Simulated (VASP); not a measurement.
Input of a VASP 6.6.1 run:

The input INCAR:

```
  PREC = Accurate
  ENCUT = 500
  EDIFF = 1E-6
  ISMEAR = -1
  SIGMA = 0.05
  LREAL = False
  LASPH = True
  NELM = 120
  ALGO = Normal
  ISIF = 2
  LWAVE = False
  LCHARG = False
  NBANDS = 30
  GGA_COMPAT = False
```

KPOINTS

```
Automatic mesh
0
Gamma
  4 4 4
```

File POSCAR:

```
InPt3
1.0
    3.9880000000      0.0000000000      0.0000000000
    0.0000000000      3.9880000000      0.0000000000
    0.0000000000      0.0000000000      3.9880000000
In Pt
1 3
Direct
    0.9912900000      0.0044800000      0.9929920361
    0.5016600000      0.5003300000      0.0050800000
    0.9969900000      0.4990700000      0.4946700000
    0.5004700000      0.9906800000      0.5021500000
```

Potentials or basis: VASP PAW LDA potentials, release 64 (In_d, Pt).

Run with:

```console
$ cat potpaw_LDA.64/In_d/POTCAR potpaw_LDA.64/Pt/POTCAR > POTCAR
$ mpirun -np 1 vasp_std > vasp.out
```

(1) What does it give for the band gap on the k mesh?

(2) Predict the largest force.

## Answers

(1) zero (an odd number of electrons rules out a gap without spin polarisation).

(2) 0.440 eV/Å.

Caveat: the k points lie up to 0.39 Å⁻¹ apart, too coarse for converged energies and pressures of a metal; spin-orbit coupling is left out, which moves the levels of the heavy elements.

Run time: the LDA single point behind this (4 atoms in its input) needed 64 s of wall time on one MPI rank of Intel Xeon (Emerald Rapids). The host was shared with other jobs.
